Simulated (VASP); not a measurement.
# Pt (P6_3/mmc) in VASP: notebook

Pt is run at these levels: PBE; tasks: single point.

Everything below comes from runs of VASP 6.6.1. Logs are shortened: lines on timing, memory, paths and dates and some standing lists are left out, and cuts for length are marked.

### 1 The cell of the first run

The structure is hexagonal, space group P6_3/mmc (No. 194). The conventional cell has a = 2.759 Å, b = 2.759 Å, c = 4.780 Å, α = 90.00°, β = 90.00°, γ = 120.00°. Within 3.6 Å of Pt (site symmetry -6m2) lie 12 Pt at 2.76 to 2.87 Å.

This isn't the form of Pt at room conditions, which is fcc.

### 2 Single point, PBE

Input file INCAR:

```
SYSTEM = Pt
ALGO = Normal
EDIFF = 1E-6
ENCUT = 500
GGA = PE
GGA_COMPAT = .FALSE.
ISIF = 2
ISMEAR = 0
LASPH = .TRUE.
LCHARG = .FALSE.
LREAL = .FALSE.
LWAVE = .FALSE.
NBANDS = 17
NELM = 120
PREC = Accurate
SIGMA = 0.1
```

Input file KPOINTS:

```
k-points
0
G
  18 18 10
  0 0 0
```

Input file POSCAR:

```
Pt
1.0
    2.7586985625      0.0000000000      0.0000000000
   -1.3793492813      2.3891030365      0.0000000000
    0.0000000000      0.0000000000      4.7801206731
Pt
2
Direct
    0.3333333333      0.6666666667      0.2500000000
    0.6666666667      0.3333333333      0.7500000000
```

Potentials or basis: VASP PAW PBE potentials, release 64 (Pt).

Started as:

```bash
$ cat potpaw_PBE.64/Pt/POTCAR > POTCAR
$ mpirun -np 1 vasp_std > vasp.out
```

OUTCAR:

```text
SYSTEM = Pt
   EDIFF = 1E-6
   ENCUT = 500
   GGA = PE
   ISIF = 2
   ISMEAR = 0
   LASPH = .TRUE.
   LREAL = .FALSE.
   NELM = 120
   PREC = Accurate

 ion  position               nearest neighbor table
   1  0.333  0.667  0.250-   2 2.87   2 2.87   2 2.87   2 2.87   2 2.87   2 2.87
   2  0.667  0.333  0.750-   1 2.87   1 2.87   1 2.87   1 2.87   1 2.87   1 2.87

  LATTYP: Found a hexagonal cell.
 ALAT       =     2.7586985625
 C/A-ratio  =     1.7327448305

  Lattice vectors:

 A1 = (   2.7586985625,   0.0000000000,   0.0000000000)
 A2 = (  -1.3793492813,   2.3891030365,   0.0000000000)
 A3 = (   0.0000000000,   0.0000000000,   4.7801206731)

Analysis of symmetry for initial positions (statically):
=====================================================================
 Subroutine PRICEL returns:
 Original cell was already a primitive cell.

 Routine SETGRP: Setting up the symmetry group for a
 hexagonal supercell.

 Subroutine GETGRP returns: Found 24 space group operations
 (whereof 12 operations were pure point group operations)
 out of a pool of 24 trial point group operations.

The static configuration has the point symmetry D_3d.
 The point group associated with its full space group is D_6h.

Analysis of symmetry for dynamics (positions and initial velocities):
=====================================================================
 Subroutine PRICEL returns:
 Original cell was already a primitive cell.

 Routine SETGRP: Setting up the symmetry group for a
 hexagonal supercell.

 Subroutine GETGRP returns: Found 24 space group operations
 (whereof 12 operations were pure point group operations)
 out of a pool of 24 trial point group operations.

The dynamic configuration has the point symmetry D_3d.
 The point group associated with its full space group is D_6h.

 Subroutine INISYM returns: Found 24 space group operations
 (whereof 12 operations are pure point group operations),
 and found     1 'primitive' translations

----------------------------------------------------------------------------------------

                                     Primitive cell

  volume of cell :      31.5049

  direct lattice vectors                    reciprocal lattice vectors
     2.758698562  0.000000000  0.000000000     0.362489767  0.209283565  0.000000000
    -1.379349281  2.389103036  0.000000000     0.000000000  0.418567129  0.000000000
     0.000000000  0.000000000  4.780120673     0.000000000  0.000000000  0.209199740

  length of vectors
     2.758698562  2.758698563  4.780120673     0.418567129  0.418567129  0.209199740

  position of ions in fractional coordinates (direct lattice)
     0.333333333  0.666666667  0.250000000
     0.666666667  0.333333333  0.750000000

  ion indices of the primitive-cell ions
   primitive index   ion index
                 1           1
                 2           2

----------------------------------------------------------------------------------------

 KPOINTS: k-points

Automatic generation of k-mesh.
 Grid dimensions read from file:
 generate k-points for:   18   18   10

 Generating k-lattice:

  Cartesian coordinates                     Fractional coordinates (reciprocal lattice)
     0.020138320  0.011626865  0.000000000     0.055555556  0.000000000  0.000000000
     0.000000000  0.023253729  0.000000000     0.000000000  0.055555556  0.000000000
     0.000000000  0.000000000  0.020919974     0.000000000  0.000000000  0.100000000

  Length of vectors
     0.023253729  0.023253729  0.020919974

  Shift w.r.t. Gamma in fractional coordinates (k-lattice)
     0.000000000  0.000000000  0.000000000

 Subroutine IBZKPT returns following result:
 ===========================================

 Found    222 irreducible k-points:

 Following reciprocal coordinates:
            Coordinates               Weight
  0.000000  0.000000  0.000000      1.000000
  0.055556  0.000000  0.000000      6.000000
  0.111111  0.000000  0.000000      6.000000
  0.166667  0.000000  0.000000      6.000000
  0.222222  0.000000  0.000000      6.000000
  0.277778  0.000000  0.000000      6.000000
[... 16 lines left out ...]
  0.333333  0.111111  0.000000     12.000000
  0.388889  0.111111  0.000000     12.000000
 [... further k-points ...]
   k-points           NKPTS =    222   k-points in BZ     NKDIM =    222   number of bands    NBANDS=     17
   number of dos      NEDOS =    301   number of ions     NIONS =      2
   total plane-waves  NPLWV =  14400
   dimension x,y,z NGX =    20 NGY =   20 NGZ =   36
   dimension x,y,z NGXF=    40 NGYF=   40 NGZF=   72
   ions per type =               2
   NGX,Y,Z   is equivalent  to a cutoff of  12.05, 12.05, 12.52 a.u.
   NGXF,Y,Z  is equivalent  to a cutoff of  24.10, 24.10, 25.04 a.u.
 SYSTEM =  Pt
   PREC   = accura    normal or accurate (medium, high low for compatibility)
   ISTART =      0    job   : 0-new  1-cont  2-samecut
   ICHARG =      2    charge: 1-file 2-atom 10-const
   ISPIN  =      1    spin polarized calculation?
   LNONCOLLINEAR =      F non collinear calculations
   LSORBIT =      F    spin-orbit coupling
   LASPH  =      T    aspherical Exc in radial PAW
   ENCUT  =  500.0 eV  36.75 Ry    6.06 a.u.   5.03  5.03  8.72*2*pi/ulx,y,z
   NELM   =    120;   NELMIN=  2; NELMDL= -5     # of ELM steps
   EDIFF  = 0.1E-05   stopping-criterion for ELM
   LREAL  =      F    real-space projection
   EDIFFG = 0.1E-04   stopping-criterion for IOM
   NSW    =      0    number of steps for IOM
   IBRION =     -1    ionic relax: 0-MD 1-quasi-New 2-CG
   NFREE  =      0    steps in history (QN), initial steepest desc. (CG)
   ISIF   =      2    stress and relaxation
   ISYM   =      2    0-nonsym 1-usesym 2-fastsym
   POTIM  = 0.5000    time-step for ionic-motion
   TEBEG  =    0.0;   TEEND  =   0.0 temperature during run
   PSTRESS=    0.0 pullay stress
   NELECT =      20.0000    total number of electrons
   NUPDOWN=      -1.0000    fix difference up-down
   EMIN   =  10.00;   EMAX   =-10.00  energy-range for DOS
   EFERMI =   0.00;   METHOD = LEGACY
   ISMEAR =     0;   SIGMA  =   0.10  broadening in eV -4-tet -1-fermi 0-gaus
   EFERMI_NEDOS =   21; number of points for ismear=-14 and -15
   IALGO  =     38    algorithm
   IMIX   =      4    mixing-type and parameters
     AMIX     =   0.40;   BMIX     =  1.00
     AMIX_MAG =   1.60;   BMIX_MAG =  1.00
  volume/ion in A,a.u.               =      15.75       106.30
  Fermi-wavevector in a.u.,A,eV,Ry     =   1.406994  2.658833 26.934520  1.979631
  Thomas-Fermi vector in A             =   2.529298
   LORBIT       =      0    0 simple, 1 ext, 2 COOP (PROOUT), +10 PAW based schemes
   GGA     = PE    functional components
   LHFCALC =     F    Hartree Fock is set to
   AEXX    =    0.0000 exact exchange contribution
   IVDW    =     0    specifies the selected vdW correction
   LEPSILON=     F    determine dielectric tensor
   LRPA    =     F    only Hartree local field effects (RPA)
 non-spin polarized calculation
 Gauss-broadening in eV      SIGMA  =   0.10
  energy-cutoff  :      500.00
  volume of cell :       31.50
 maximum number of plane-waves:       825
 NGX is ok and might be reduce to    20

 number of electron      19.9999999 magnetization

 Free energy of the ion-electron system (eV)
  ---------------------------------------------------
  ext. energy  EPLUGINS =         0.00000000
  ---------------------------------------------------
  free energy    TOTEN  =       -12.08970835 eV

  energy without entropy =      -12.07036381  energy(sigma->0) =      -12.08003608

 E-fermi :  10.4170     XC(G=0): -13.2251

 val. band max:       10.4166512129   @ k =   0.3889   0.1667   0.1000
 cond. band min:      10.4197744575   @ k =   0.2222   0.1667   0.4000
 fundamental gap:      0.0031232445
 Fermi energy:        10.4170242888

 k-point     1 :       0.0000    0.0000    0.0000
  band No.  band energies     occupation
      1       0.7072      2.00000
      2       3.3559      2.00000
      3       6.4919      2.00000
      4       6.9924      2.00000
      5       6.9924      2.00000
      6       7.3605      2.00000
[... 9 lines left out ...]
     16      27.7060      0.00000
     17      31.4933      0.00000

 k-point     2 :       0.0556    0.0000    0.0000
  band No.  band energies     occupation
      1       0.8197      2.00000
      2       3.4598      2.00000
      3       6.4825      2.00000
      4       6.9856      2.00000
      5       7.0782      2.00000
      6       7.3043      2.00000
[... 9 lines left out ...]
     16      27.8556      0.00000
     17      30.8043      0.00000

 k-point     3 :       0.1111    0.0000    0.0000
  band No.  band energies     occupation
      1       1.1490      2.00000
      2       3.7532      2.00000
      3       6.3977      2.00000
      4       7.0040      2.00000
      5       7.2017      2.00000
      6       7.3315      2.00000
[... 9 lines left out ...]
     16      28.0332      0.00000
     17      29.7259      0.00000

 k-point     4 :       0.1667    0.0000    0.0000
  band No.  band energies     occupation
      1       1.6677      2.00000
      2       4.1645      2.00000
      3       6.2434      2.00000
      4       6.8513      2.00000
      5       7.1030      2.00000
      6       7.3886      2.00000
[... 9 lines left out ...]
     16      28.0376      0.00000
     17      28.3702      0.00000
[... 343 lines left out ...]
      1       3.9014      2.00000
      2       4.7378      2.00000
      3       5.3579      2.00000
      4       6.3125      2.00000
      5       6.9624      2.00000
      6       7.0630      2.00000
[... 9 lines left out ...]
     16      25.5241      0.00000
     17      26.2547      0.00000

 k-point    23 :       0.3333    0.1111    0.0000
  band No.  band energies     occupation
      1       4.2348      2.00000
      2       4.5440      2.00000
      3       5.0583      2.00000
      4       6.7223      2.00000
      5       6.9878      2.00000
      6       7.3400      2.00000
[... 9 lines left out ...]
     16      24.2105      0.00000
     17      24.8486      0.00000

 k-point    24 :       0.3889    0.1111    0.0000
  band No.  band energies     occupation
      1       4.3372      2.00000
      2       4.4257      2.00000
      3       4.8755      2.00000
      4       6.9930      2.00000
      5       7.1820      2.00000
      6       7.2565      2.00000
[... 9 lines left out ...]
     16      22.6874      0.00000
     17      24.2987      0.00000

 [... further k-points ...]

------------------------ aborting loop because EDIFF is reached ----------------------------------------

  FORCE on cell =-STRESS in cart. coord.  units (eV):
  Direction    XX          YY          ZZ          XY          YZ          ZX
  --------------------------------------------------------------------------------------
  -------------------------------------------------------------------------------------
  Total       -0.0798167     -0.0798167     -0.1047964      0.0000000     -0.0000000      0.0000000
  in kB       -4.0590672     -4.0590672     -5.3294088      0.0000000     -0.0000000      0.0000000
  external PRESSURE =      -4.4825144 kB  Pullay stress =       0.0000000 kB

 VOLUME and BASIS-vectors are now :
 -----------------------------------------------------------------------------
  energy-cutoff  :      500.00
  volume of cell :       31.50
      direct lattice vectors                 reciprocal lattice vectors
     2.758698562  0.000000000  0.000000000     0.362489767  0.209283565  0.000000000
    -1.379349281  2.389103036  0.000000000     0.000000000  0.418567129  0.000000000
     0.000000000  0.000000000  4.780120673     0.000000000  0.000000000  0.209199740

 POSITION                                       TOTAL-FORCE (eV/Angst)
 -----------------------------------------------------------------------------------
     -0.00000      1.59274      1.19503         0.000000     -0.000000      0.000000
      1.37935      0.79637      3.58509        -0.000000      0.000000      0.000000
 -----------------------------------------------------------------------------------
    total drift:                               -0.000000      0.000000     -0.000000

  FREE ENERGIE OF THE ION-ELECTRON SYSTEM (eV)
  ---------------------------------------------------
  free  energy   TOTEN  =       -12.0897083509 eV

  energy  without entropy=      -12.0703638083  energy(sigma->0) =      -12.08003608
```

Run time: 56 s. Hardware: 1 thread of Intel Xeon 8481C, shared host; peak memory 0.21 GiB.

What came out:

```
Free energy            : -12.0897 eV
Pressure               : -0.4 GPa
Band gap on the k mesh : zero (bands 10 and 11 overlap by 1.28 eV)
```

Levels at points of the mesh, in eV from the Fermi level:
```
           k point  band 7  band 8  band 9  band 10  band 11  band 12  band 13  band 14
(0.00, 0.00, 0.00)   -3.06   -1.81   -1.81    -0.70    -0.22    -0.22     4.73    15.12
(0.50, 0.00, 0.00)   -2.59    0.01    0.29     0.49     2.27     3.75     7.29     8.86
(0.00, 0.00, 0.50)   -3.42   -3.42   -0.79    -0.79    -0.79    -0.79    11.98    11.98
(0.50, 0.00, 0.50)   -0.84   -0.84    0.40     0.40     1.71     1.71     6.48     6.48
```

Caveat: spin-orbit coupling is left out, which moves the levels of the heavy elements.

### 3 Single point, PBE

Input file INCAR:

```
PREC = Accurate
ENCUT = 500
EDIFF = 1E-6
ISMEAR = 0
SIGMA = 0.1
LREAL = F
LASPH = T
NELM = 120
ALGO = Normal
ISIF = 2
LWAVE = F
LCHARG = F
GGA = PE
NBANDS = 17
GGA_COMPAT = F
```

Input file KPOINTS:

```
Automatic mesh
0
Gamma
  9 9 4
```

Input file POSCAR:

```
Pt
1.0
    2.7550667356      0.0000000000      0.0000000000
   -1.3775333678      2.3859577821      0.0000000000
    0.0000000000      0.0000000000      4.7945545616
Pt
2
Direct
    0.3333333333      0.6666666667      0.2500000000
    0.6666666667      0.3333333333      0.7500000000
```

Potentials or basis: VASP PAW PBE potentials, release 64 (Pt).

Started as:

```bash
$ cat potpaw_PBE.64/Pt/POTCAR > POTCAR
$ mpirun -np 1 vasp_std > vasp.out
```

Wall time 21 s (1 thread of Intel Xeon 8481C, shared host); peak memory 0.14 GiB.

Results (log left out):

| Item | Value |
| --- | --- |
| Free energy | -12.0850 eV |
| Pressure | -0.4 GPa |
| Band gap on the k mesh | zero (bands 10 and 11 overlap by 1.15 eV) |

Stress tensor (GPa, compression positive):
```
-0.32  0.00  0.00
 0.00 -0.32  0.00
 0.00  0.00 -0.54
```

Levels at points of the mesh, in eV from the Fermi level:
| k point | band 6 | band 7 | band 8 | band 9 | band 10 | band 11 | band 12 | band 13 | band 14 | band 15 |
| --- | --- | --- | --- | --- | --- | --- | --- | --- | --- | --- |
| (0.00, 0.00, 0.00) | -3.05 | -3.05 | -1.77 | -1.77 | -0.72 | -0.21 | -0.21 | 4.67 | 15.15 | 15.66 |
| (0.00, 0.00, 0.50) | -3.41 | -3.41 | -3.41 | -0.78 | -0.78 | -0.78 | -0.78 | 11.89 | 11.89 | 15.57 |

Caveat: spin-orbit coupling is left out, which moves the levels of the heavy elements.

The gap in the log of VASP goes by the Fermi energy; the results here count the filled bands.